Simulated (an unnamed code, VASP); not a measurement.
One calculation of Ag, two programs

The input INCAR:

```
SYSTEM = Ag
PREC     = Accurate       ! precision mode
ENCUT    = 520            ! plane-wave cutoff, eV
EDIFF    = 1E-6           ! SCF threshold, eV
ISMEAR   = 0              ! smearing method
SIGMA    = 0.15           ! smearing width, eV
LREAL    = .FALSE.        ! projectors in reciprocal space
LASPH    = .TRUE.         ! aspherical terms in the spheres
NELM     = 80             ! most SCF steps
ALGO     = Normal         ! electronic algorithm
ISIF     = 2              ! what is computed and relaxed
LWAVE    = .FALSE.        ! write WAVECAR
LCHARG   = .TRUE.         ! write CHGCAR
GGA      = PE             ! functional
LELF     = .TRUE.         ! ELF
LVHAR    = .TRUE.       
NBANDS   = 12             ! bands
```

File KPOINTS:

```
Automatic mesh
0
G
  20 20 20
  0 0 0
```

Contents of POSCAR:

```
Ag
1.0
    0.0000000000      1.9818070000      2.0124535000
    1.9818070000      0.0000000000      2.0124535000
    1.9818070000      1.9818070000      0.0000000000
Ag
1
Direct
    0.0000000000      0.0000000000      0.0000000000
```

Input for the unnamed code:

```yaml
crystal:
  lattice:
    - [0.0, 1.981807, 2.0124535]
    - [1.981807, 0.0, 2.0124535]
    - [1.981807, 1.981807, 0.0]
  atoms:
    - { symbol: Ag, position: [0.0, 0.0, 0.0] }
basis:
  ecutwfc: 420
kpoints:
  mp_grid: { grid: [20, 20, 20] }
hamiltonian:
  xc: pbe
scf:
  occupations: { method: gaussian, width: 0.15 }
output:
  forces: true
  stress: true
  eigenvalues: true
```

Change from the starting cell: strain -0.030 along x and y, -0.015 along z, atoms carried along.

Alike in both runs: task single point; functional PBE; k mesh 20 × 20 × 20; occupations gaussian, width 0.15 eV; no spin polarisation.

|  | VASP | unnamed code |
| --- | --- | --- |
| version | VASP 6.6.1 | unnamed code |
| potentials or method | VASP PAW PBE potentials, release 64 (Ag) | scalar-relativistic, plane waves, PAW |
| plane-wave cutoff (eV) | 520 | 420 |
| valence electrons in the cell | 11 | 19 |

```tsv
	VASP	unnamed code	unnamed code less VASP
gap on the k mesh at the Fermi level (eV)	none	none	-
pressure (GPa)	15.4	15.7	+0.29
traceless stress, the component that is largest in VASP (GPa)	-0.57	-0.58	-0.005
```

A gap of «none» marks a metal or a gap that the smearing closes. With one functional, cell and mesh, what is left measures potentials, basis and numerics. VASP's potentials hold 11 valence electrons a cell and the unnamed code's 19, so a difference there can come from the potentials and not from the codes.

Cost of the runs:

- unnamed code: 6.8 s of wall time on 1 thread of an Intel Xeon Platinum 8259CL (Skylake/Cascade Lake), started by `dft run input.yaml --threads 1 --pin off --max-ram 2560MiB --backend cpu --events-out ev --progress --plain --runs-dir out`.

Each run was timed once on a host shared with other jobs, which can slow it. A run may also have computed things that aren't shown. The unnamed code was a development build. These times show the scale of the cost.
